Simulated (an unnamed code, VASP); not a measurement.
# ZnF2: VASP beside the unnamed code

Contents of INCAR:

```
PREC = Accurate ; ENCUT = 600
EDIFF = 1E-6 ; ISMEAR = -1
SIGMA = 0.05 ; LREAL = False
LASPH = True ; NELM = 120
ALGO = Normal ; ISIF = 2
LWAVE = False ; LCHARG = False
GGA = PS ; NBANDS = 35
GGA_COMPAT = False
```

File KPOINTS:

```
regular mesh
0
Gamma
  6 6 9
```

File POSCAR:

```
ZnF2
1.0
    4.7667123631      0.0000000000      0.0000000000
    0.0000000000      4.7667123631      0.0000000000
    0.0000000000      0.0000000000      3.1750389397
Zn F
2 4
Direct
    0.5000000000      0.5000000000      0.5000000000
    0.0000000000      0.0000000000      0.0000000000
    0.8024000000      0.1976000000      0.5000000000
    0.6976000000      0.6976000000      0.0000000000
    0.1976000000      0.8024000000      0.5000000000
    0.3024000000      0.3024000000      0.0000000000
```

input.yaml

```yaml
crystal:
  lattice:
    - [4.7667123631, 0.0, 0.0]
    - [0.0, 4.7667123631, 0.0]
    - [0.0, 0.0, 3.1750389397]
  atoms:
    - { symbol: Zn, position: [0.5, 0.5, 0.5] }
    - { symbol: Zn, position: [0.0, 0.0, 0.0] }
    - { symbol: F, position: [0.8024, 0.1976, 0.5] }
    - { symbol: F, position: [0.6976, 0.6976, 0.0] }
    - { symbol: F, position: [0.1976, 0.8024, 0.5] }
    - { symbol: F, position: [0.3024, 0.3024, 0.0] }
kpoints:
  mp_grid: { grid: [6, 6, 9] }
scf:
  occupations: { method: fermi_dirac, width: 0.05 }
hamiltonian:
  xc: pbesol
  pseudopotentials: { kind: all_electron, lapw: { basis_error: 0.001 } }
output:
  forces: true
  stress: true
  eigenvalues: true
```

Change from the starting cell: volume scaled by 1.04.

Alike in both runs: task single point; functional PBEsol; k mesh 6 × 6 × 9; occupations fermi-dirac, width 0.05 eV; no spin polarisation.

|  | VASP | unnamed code |
| --- | --- | --- |
| version | VASP 6.6.1 | unnamed code |
| potentials or method | VASP PAW PBE potentials, release 64 (Zn, F), cutoff 600 eV | all-electron LAPW, scalar-relativistic |

VASP gave:

| Quantity | Value |
| --- | --- |
| gap on the k mesh at the Fermi level (eV) | 3.26 |
| least direct gap on the mesh (eV) | 3.26 |
| pressure (GPa) | -3.6 |
| traceless stress, the component that is largest in VASP (GPa) | -0.60 |
| rms of the force components (eV/Å) | 0.052 |

Q: Estimate the unnamed code's values.

A: gap on the k mesh at the Fermi level (eV): 3.36; least direct gap on the mesh (eV): 3.36; pressure (GPa): -4.1; traceless stress, the component that is largest in VASP (GPa): -0.77; rms of the force components (eV/Å): 0.056.

VASP's potentials were made for PBE, not for PBEsol. Atom by atom the forces differ by 0.004 eV/Å (rms over components). The unnamed code ran all-electron here, and VASP with PAW potentials.

Time and hardware:

|  | VASP | unnamed code |
| --- | --- | --- |
| wall time | not given | 26 s |
| run on | 1 core | 4 threads |
| processor | Intel Xeon 6975P-C (Granite Rapids) | Intel Xeon Platinum 8375C (Ice Lake) |
| launch command | `mpirun -np 1 vasp_std > vasp.out` | `dft run input.yaml --threads 4 --pin off --max-ram 12288MiB --backend cpu --events-out ev --progress --plain --runs-dir out` |

Each time is that of a single run on a shared host, so it is rough. A run may also have computed things that aren't shown. The unnamed code was a development build. These times show the scale of the cost.
